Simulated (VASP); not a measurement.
# Zn2SbO4: single point with PBE

Zn2SbO4:

```
CELL_PARAMETERS angstrom
3.68336 0.00000 0.00000
-1.84168 3.18988 0.00000
0.00000 0.00000 8.05283
ATOMIC_POSITIONS crystal
Zn 0.00000 0.00000 0.35375
Zn 0.00000 0.00000 0.64625
Sb 0.00000 0.00000 0.00000
O 0.33333 0.66667 0.18845
O 0.33333 0.66667 0.81155
O 0.66667 0.33333 0.81155
O 0.66667 0.33333 0.18845
```

The cell was generated, and may not be a known phase.

```yaml
Program: VASP 6.6.1
Task: single point
Functional: PBE
Potentials_or_basis: VASP PAW PBE potentials, release 64 (Zn, Sb, O)
Cutoff: 600 eV
k_mesh: 5 × 5 × 2
Occupations: gaussian, width 0.2 eV
Spin: no spin polarisation
```

| Item | Value |
| --- | --- |
| Pressure | -0.7 GPa |
| Largest force | 0.051 eV/Å |
| Band gap on the k mesh | zero (an odd number of electrons rules out a gap without spin polarisation) |

Forces on the atoms (eV/Å):
```
Zn   0.000  0.000  0.011
Zn   0.000  0.000 -0.011
Sb   0.000  0.000  0.000
O    0.000  0.000 -0.051
O    0.000  0.000  0.051
O    0.000  0.000  0.051
O    0.000  0.000 -0.051
```

Stress tensor (GPa, compression positive):
```
-0.60  0.00  0.00
 0.00 -0.60  0.00
 0.00  0.00 -0.82
```

Levels at points of the mesh, in eV from the Fermi level:
| k point | band 24 | band 25 | band 26 | band 27 | band 28 | band 29 |
| --- | --- | --- | --- | --- | --- | --- |
| (0.00, 0.00, 0.00) | -1.29 | -0.81 | -0.79 | -0.79 | -0.64 | -0.25 |
| (0.00, 0.00, 0.50) | -1.65 | -1.29 | -0.85 | -0.85 | -0.65 | 0.94 |

Wall time 51 s on 1 thread of Intel Xeon 8481C, with other jobs on the host, peak memory 0.24 GiB.

Caveat: the k points lie up to 0.39 Å⁻¹ apart, too coarse for converged energies and pressures of a metal; spin-orbit coupling is left out, which moves the levels of the heavy elements; an odd number of electrons without spin polarisation forces a metal; a magnetic or distorted state may lie lower.
